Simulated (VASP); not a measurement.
Write the native input for VASP 6.6.1 that does the following.

```
Task                   : single point
Functional             : PBE
Potentials or basis    : VASP PAW PBE potentials, release 64 (Mg_sv, O)
Cutoff                 : 840 eV
k mesh                 : 9 × 9 × 9
Occupations            : fermi-dirac, width 0.03 eV
Spin                   : no spin polarisation
Dipole correction      : no
Further INCAR settings : ALGO = Normal; EDIFF = 1e-06; NBANDS = 15
```

The structure of MgO lies in POSCAR:

```
MgO
1.0
    0.0000000000      2.1080000000      2.1080000000
    2.1080000000      0.0000000000      2.1080000000
    2.1080000000      2.1080000000      0.0000000000
Mg O
1 1
Direct
    0.0000000000      0.0000000000      0.0000000000
    0.5000000000      0.5000000000      0.5000000000
```

The input as run:

INCAR

```
SYSTEM = MgO
PREC = Accurate
ENCUT = 840
EDIFF = 1E-6
ISMEAR = -1
SIGMA = 0.03
LREAL = .FALSE.
LASPH = .TRUE.
NELM = 120
ALGO = Normal
ISIF = 2
LWAVE = .FALSE.
LCHARG = .FALSE.
GGA = PE
NBANDS = 15
GGA_COMPAT = .FALSE.
```

KPOINTS

```
regular mesh
0
G
  9 9 9
  0 0 0
```

Potentials or basis: VASP PAW PBE potentials, release 64 (Mg_sv, O).

Run with:

```sh
$ cat potpaw_PBE.64/Mg_sv/POTCAR potpaw_PBE.64/O/POTCAR > POTCAR
$ mpirun -np 1 vasp_std > vasp.out
```

It gave:

```yaml
Pressure: 4.3 GPa
Band_gap_on_the_k_mesh: 4.71 eV
```

Caveat: the cell stands under pressure.

Wall time 12 s on 1 thread of Intel(R) Xeon(R) Platinum 8488C (Sapphire Rapids), with other jobs on the host, peak memory 0.16 GiB.
